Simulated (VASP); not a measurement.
# HC19O in VASP: relaxation of the atoms with PBE

Aim: the relaxation of the atoms of HC19O with PBE.

Program: VASP 6.6.1. These are calculated values, not measurements. Logs are shortened: lines on timing, memory, paths and dates and some standing lists are left out, and cuts for length are marked.

### 1 The cell of the first run

The cell holds a slab with vacuum, 21 atoms: a = 7.398 Å, b = 7.398 Å, c = 13.000 Å, α = 90.00°, β = 90.00°, γ = 120.00°.

### 2 Relaxation of the atoms, PBE, collinear spin

Contents of INCAR:

```
SYSTEM = HC19O
PREC = Accurate
ENCUT = 520
EDIFF = 1E-6
ISMEAR = 0
SIGMA = 0.02
LREAL = Auto
LASPH = .TRUE.
NELM = 150
ALGO = Normal
ISIF = 2
LWAVE = .FALSE.
LCHARG = .FALSE.
ISPIN = 2
MAGMOM = 0 0 0 0 0 0 0 0 0 0 0 0 0 0 0 0 0 0 1 0 0
LORBIT = 11
GGA = PE
IBRION = 2
NSW = 80
EDIFFG = -0.03
```

Contents of KPOINTS:

```
Automatic mesh
0
G
  2 2 1
  0 0 0
```

Contents of POSCAR:

```
HC19O
1.0
    7.3980000000      0.0000000000      0.0000000000
   -3.6990000000      6.4068560000      0.0000000000
    0.0000000000      0.0000000000     13.0000000000
C H O
19 1 1
Direct
    0.0000000000      0.0000000000      0.0769231000
    0.2222222000      0.1111111000      0.0769231000
    0.0000000000      0.3333333000      0.0769231000
    0.2222222000      0.4444444000      0.0769231000
    0.0000000000      0.6666667000      0.0769231000
    0.2222222000      0.7777778000      0.0769231000
    0.3333333000      0.0000000000      0.0769231000
    0.5555556000      0.1111111000      0.0769231000
    0.3333333000      0.3333333000      0.0769231000
    0.5555556000      0.4444444000      0.0769231000
    0.3333333000      0.6666667000      0.0769231000
    0.5555556000      0.7777778000      0.0769231000
    0.6666667000      0.0000000000      0.0769231000
    0.8888889000      0.1111111000      0.0769231000
    0.6666667000      0.3333333000      0.0769231000
    0.8888889000      0.4444444000      0.0769231000
    0.6666667000      0.6666667000      0.0769231000
    0.8888889000      0.7777778000      0.0769231000
    0.0438225000      0.4132323000      0.1892308000
    0.0881614000      0.5579394000      0.2315385000
    0.0088180000      0.2989899000      0.2623077000
```

Potentials or basis: VASP PAW PBE potentials, release 64 (C, H, O).

Run with:

```sh
$ cat potpaw_PBE.64/C/POTCAR potpaw_PBE.64/H/POTCAR potpaw_PBE.64/O/POTCAR > POTCAR
$ mpirun -np 4 vasp_std > vasp.out
```

OUTCAR:

```text
SYSTEM = HC19O
   PREC = Accurate
   ENCUT = 520
   EDIFF = 1E-6
   ISMEAR = 0
   LREAL = Auto
   LASPH = .TRUE.
   NELM = 150
   ISIF = 2
   ISPIN = 2
   LORBIT = 11
   GGA = PE
   IBRION = 2
   NSW = 80
   EDIFFG = -0.03

 ion  position               nearest neighbor table
   1  0.000  0.000  0.077-   2 1.42  14 1.42  18 1.42
   2  0.222  0.111  0.077-   1 1.42   7 1.42   9 1.42
   3  0.000  0.333  0.077-   4 1.42  16 1.42  14 1.42  19 1.55
   4  0.222  0.444  0.077-   3 1.42   9 1.42  11 1.42  19 1.90
   5  0.000  0.667  0.077-   6 1.42  18 1.42  16 1.42
   6  0.222  0.778  0.077-   5 1.42  11 1.42   7 1.42
   7  0.333  0.000  0.077-   2 1.42   6 1.42   8 1.42
   8  0.556  0.111  0.077-  13 1.42  15 1.42   7 1.42
   9  0.333  0.333  0.077-   4 1.42   2 1.42  10 1.42
  10  0.556  0.444  0.077-  15 1.42   9 1.42  17 1.42
  11  0.333  0.667  0.077-   6 1.42  12 1.42   4 1.42
  12  0.556  0.778  0.077-  17 1.42  13 1.42  11 1.42
  13  0.667  0.000  0.077-  14 1.42   8 1.42  12 1.42
  14  0.889  0.111  0.077-  13 1.42   1 1.42   3 1.42
  15  0.667  0.333  0.077-  16 1.42  10 1.42   8 1.42
  16  0.889  0.444  0.077-  15 1.42   3 1.42   5 1.42  19 1.94
  17  0.667  0.667  0.077-  18 1.42  12 1.42  10 1.42
  18  0.889  0.778  0.077-  17 1.42   5 1.42   1 1.42
  19  0.044  0.413  0.189-  20 1.10  21 1.21   3 1.55   4 1.90  16 1.94
  20  0.088  0.558  0.232-  19 1.10
  21  0.009  0.299  0.262-  19 1.21

  LATTYP: Found a hexagonal cell.
 ALAT       =     7.3980000000
 C/A-ratio  =     1.7572316842

  Lattice vectors:

 A1 = (   7.3980000000,   0.0000000000,   0.0000000000)
 A2 = (  -3.6990000000,   6.4068560000,   0.0000000000)
 A3 = (   0.0000000000,   0.0000000000,  13.0000000000)

Analysis of symmetry for initial positions (statically):
=====================================================================
 Subroutine PRICEL returns:
 Original cell was already a primitive cell.

 Routine SETGRP: Setting up the symmetry group for a
 hexagonal supercell.

 Subroutine GETGRP returns: Found  1 space group operations
 (whereof  1 operations were pure point group operations)
 out of a pool of 24 trial point group operations.

The static configuration has the point symmetry C_1 .

Analysis of symmetry for dynamics (positions and initial velocities):
=====================================================================
 Subroutine PRICEL returns:
 Original cell was already a primitive cell.

 Routine SETGRP: Setting up the symmetry group for a
 hexagonal supercell.

 Subroutine GETGRP returns: Found  1 space group operations
 (whereof  1 operations were pure point group operations)
 out of a pool of 24 trial point group operations.

[... 188 lines left out ...]
  Direction    XX          YY          ZZ          XY          YZ          ZX
  --------------------------------------------------------------------------------------
  -------------------------------------------------------------------------------------
  Total        5.7900082      9.0221188      7.3173779     -0.5508796     -3.3986884      1.4559249
  in kB       15.0552204     23.4593774     19.0266979     -1.4324011     -8.8372937      3.7857063
  external PRESSURE =      19.1804319 kB  Pullay stress =       0.0000000 kB
[... 150 lines left out ...]
  FREE ENERGIE OF THE ION-ELECTRON SYSTEM (eV)
  ---------------------------------------------------
  free  energy   TOTEN  =      -181.9510255759 eV

  energy  without entropy=     -181.9510255759  energy(sigma->0) =     -181.95102558

[... ionic steps 4 to 62 ...]

--------------------------------------- Ionic step       63  -------------------------------------------

 number of electron      82.9999998 magnetization      -0.0000000

 number of electron      82.9999998 magnetization       0.0000000
[... 111 lines left out ...]
 number of electron      82.9999998 magnetization       0.0000000

 number of electron      82.9999998 magnetization      -0.0000000

 Free energy of the ion-electron system (eV)
  ---------------------------------------------------
  ext. energy  EPLUGINS =         0.00000000
  ---------------------------------------------------
  free energy    TOTEN  =      -182.86514495 eV

  energy without entropy =     -182.86514495  energy(sigma->0) =     -182.86514495

 E-fermi :  -1.5973     XC(G=0):  -3.7580

 val. band max:       -1.6979523894   @ k =   0.0000   0.0000   0.0000
 cond. band min:      -1.4883689414   @ k =   0.5000   0.5000   0.0000
 fundamental gap:      0.2095834481
 Fermi energy:        -1.5973034869

 spin component 1

 k-point     1 :       0.0000    0.0000    0.0000
  band No.  band energies     occupation
      1     -25.2538      1.00000
      2     -21.3408      1.00000
      3     -19.1004      1.00000
      4     -18.7821      1.00000
      5     -18.7109      1.00000
      6     -18.6346      1.00000
[... 213 lines left out ...]
     52       3.4264      0.00000
     53       3.9447      0.00000
 Fermi energy:        -1.5973034869

 spin component 2

 k-point     1 :       0.0000    0.0000    0.0000
  band No.  band energies     occupation
      1     -25.2538      1.00000
      2     -21.3408      1.00000
      3     -19.1004      1.00000
      4     -18.7821      1.00000
      5     -18.7109      1.00000
      6     -18.6346      1.00000
[... 213 lines left out ...]
     52       3.4264      0.00000
     53       3.9447      0.00000
 [bands above 53 left out]

------------------------ aborting loop because EDIFF is reached ----------------------------------------

  FORCE on cell =-STRESS in cart. coord.  units (eV):
  Direction    XX          YY          ZZ          XY          YZ          ZX
  --------------------------------------------------------------------------------------
  -------------------------------------------------------------------------------------
  Total        4.6107206      3.5683996     -0.1833574      0.0462020     -0.0122916     -0.0715440
  in kB       11.9888285      9.2785780     -0.4767671      0.1201348     -0.0319607     -0.1860293
  external PRESSURE =       6.9302131 kB  Pullay stress =       0.0000000 kB
[... 36 lines left out ...]
  FREE ENERGIE OF THE ION-ELECTRON SYSTEM (eV)
  ---------------------------------------------------
  free  energy   TOTEN  =      -182.8651449538 eV

  energy  without entropy=     -182.8651449538  energy(sigma->0) =     -182.86514495

 reached required accuracy - stopping structural energy minimisation

 total charge

# of ion       s       p       d       tot
------------------------------------------
    1        0.862   1.799   0.000   2.660
    2        0.862   1.778   0.000   2.640
    3        0.846   1.764   0.000   2.610
    4        0.866   1.770   0.000   2.636
    5        0.861   1.798   0.000   2.660
    6        0.861   1.776   0.000   2.638
[... 13 lines left out ...]
   20        0.618   0.046   0.000   0.664
   21        1.602   3.517   0.000   5.119
--------------------------------------------------
tot         18.630  37.410   0.000  56.040

 magnetization (x)

# of ion       s       p       d       tot
------------------------------------------
    1       -0.000  -0.000   0.000  -0.000
    2       -0.000   0.000   0.000   0.000
    3       -0.000   0.000   0.000  -0.000
    4        0.000  -0.000   0.000  -0.000
    5       -0.000  -0.000   0.000  -0.000
    6        0.000  -0.000   0.000  -0.000
[... 13 lines left out ...]
   20        0.000   0.000   0.000   0.000
   21       -0.000  -0.000   0.000  -0.000
--------------------------------------------------
tot          0.000   0.000   0.000   0.000
```

OSZICAR:

```text
N       E                     dE             d eps       ncg     rms          rms(c)
DAV:   1     0.721442936812E+03    0.72144E+03   -0.33779E+04   912   0.117E+03
DAV:   2    -0.785058984928E+02   -0.79995E+03   -0.77321E+03  1352   0.289E+02
DAV:   3    -0.189815973487E+03   -0.11131E+03   -0.11075E+03  1056   0.113E+02
DAV:   4    -0.193032714594E+03   -0.32167E+01   -0.32049E+01  1096   0.239E+01
DAV:   5    -0.193143743854E+03   -0.11103E+00   -0.11094E+00  1272   0.403E+00    0.208E+01
[... 654 lines left out ...]
  62 F= -.18286485E+03 E0= -.18286485E+03  d E =-.172857E-03  mag=     0.0000
       N       E                     dE             d eps       ncg     rms          rms(c)
DAV:   1    -0.182864941727E+03   -0.92795E-04   -0.31196E-02   896   0.727E-01    0.342E-02
DAV:   2    -0.182864992311E+03   -0.50584E-04   -0.62235E-04   912   0.931E-02    0.197E-02
DAV:   3    -0.182864991630E+03    0.68097E-06   -0.18611E-05  1136   0.190E-02    0.112E-02
DAV:   4    -
```

CONTCAR:

```text
HC19O
   1.00000000000000
     7.3979999999999997    0.0000000000000000    0.0000000000000000
    -3.6989999999999998    6.4068560000000003    0.0000000000000000
     0.0000000000000000    0.0000000000000000   13.0000000000000000
  C               H               O
    19     1     1
Direct
     0.9996020377388721    0.0042806202909925    0.0728504670851756
     0.2225599020382605    0.1158021271877550    0.0732611881818540
     0.0007933432385123    0.3381866381389667    0.0901265873002535
     0.2272560231547295    0.4509605567473233    0.0742761022416177
     0.9994053029375756    0.6715406452021152    0.0731919176310062
     0.2226688143829325    0.7822675332773434    0.0739319897312856
[... 13 lines left out ...]
     0.1086463969898468    0.5537807511456242    0.2353427691536840
     0.9858376591405464    0.2484665663964084    0.2851545733064220

  0.00000000E+00  0.00000000E+00  0.00000000E+00
  0.00000000E+00  0.00000000E+00  0.00000000E+00
  0.00000000E+00  0.00000000E+00  0.00000000E+00
  0.00000000E+00  0.00000000E+00  0.00000000E+00
  0.00000000E+00  0.00000000E+00  0.00000000E+00
  0.00000000E+00  0.00000000E+00  0.00000000E+00
[... 13 lines left out ...]
  0.00000000E+00  0.00000000E+00  0.00000000E+00
  0.00000000E+00  0.00000000E+00  0.00000000E+00
```

It took 41 min on 4 MPI ranks of Intel Xeon 6975P-C (Granite Rapids), shared host; peak memory 0.37 GiB.

What came out:

| Item | Value |
| --- | --- |
| Free energy | -182.8651 eV |
| Energy gained by relaxing | 91.8 meV/atom |
| Ionic steps | 65 |
| Largest force after relaxing | 0.023 eV/Å |
| Net moment | 0.00 μB per cell |
| Valence electrons inside the program's atomic spheres | C 2.66, 2.64, 2.61, 2.65, 2.67, 2.54 (each value once); H 0.66; O 5.12 |

Forces on the atoms (eV/Å):
```
C    0.002  0.017 -0.013
C    0.002 -0.002  0.015
C   -0.007 -0.012 -0.008
C   -0.002 -0.005 -0.009
C    0.019 -0.001 -0.010
C    0.001  0.008  0.014
C    0.001 -0.008 -0.001
C   -0.001 -0.001  0.001
C    0.000 -0.005  0.014
C    0.000 -0.002  0.010
C   -0.009  0.004 -0.005
C   -0.003  0.001  0.011
C    0.009  0.014 -0.016
C   -0.002  0.001  0.002
C    0.008  0.001  0.011
C    0.000 -0.007 -0.022
C    0.001 -0.004 -0.003
C    0.003  0.001  0.003
C   -0.010  0.013  0.014
H   -0.009 -0.001  0.009
O   -0.004 -0.013 -0.016
```

The path:
```tsv
step	energy change (eV)	largest force (eV/Å)	pressure (GPa)
1	0.0000	6.5127	1.92
3	-1.0135	3.9193	1.91
5	-1.5187	2.8764	0.89
7	-1.6301	1.7608	1.03
9	-1.6978	0.9297	0.79
11	-1.7547	0.7881	0.89
13	-1.8080	1.2797	0.80
15	-1.8395	0.8532	0.87
17	-1.8527	0.3718	0.73
19	-1.8694	0.4188	0.75
21	-1.8829	0.2941	0.77
23	-1.8941	0.5958	0.85
25	-1.9013	0.5156	0.76
27	-1.9087	0.2536	0.75
29	-1.9149	0.1991	0.72
31	-1.9168	0.1982	0.70
33	-1.9177	0.2033	0.73
35	-1.9190	0.1331	0.71
37	-1.9202	0.1037	0.68
39	-1.9211	0.1444	0.68
41	-1.9216	0.1487	0.67
43	-1.9221	0.0941	0.69
45	-1.9228	0.0942	0.69
47	-1.9235	0.0680	0.68
49	-1.9241	0.0792	0.67
51	-1.9248	0.0836	0.67
53	-1.9257	0.0984	0.67
55	-1.9261	0.1520	0.69
57	-1.9265	0.0709	0.68
59	-1.9272	0.0700	0.68
61	-1.9273	0.0558	0.68
63	-1.9275	0.0473	0.68
65	-1.9277	0.0231	0.69
```

Final structure:
```
C H O
1.0
     7.39800    0.00000    0.00000
    -3.69900    6.40686    0.00000
     0.00000    0.00000   13.00000
C H O
19 1 1
Cartesian
  7.3792 0.0274 0.9471
  1.2181 0.7419 0.9524
  -1.2451 2.1667 1.1716
  0.0131 2.8892 0.9656
  4.9096 4.3025 0.9515
  -1.2463 5.0119 0.9611
  2.4528 0.0292 0.9540
  3.6871 0.7416 0.9539
  1.2275 2.1657 0.9340
  2.4535 2.8797 0.9083
  -0.0037 4.3047 0.9407
  1.2244 5.0137 0.9112
  4.9238 0.0279 0.9456
  6.1517 0.7214 0.9766
  3.6802 2.1660 0.9426
  4.8943 2.8878 0.9786
  2.4528 4.2998 0.9051
  3.6810 5.0126 0.9184
  -1.1553 2.4561 2.8954
  -1.2447 3.5480 3.0595
  6.3741 1.5919 3.7070
```

Caveat: the k points lie up to 0.49 Å⁻¹ apart; there is no dipole correction, which matters where the two faces differ.
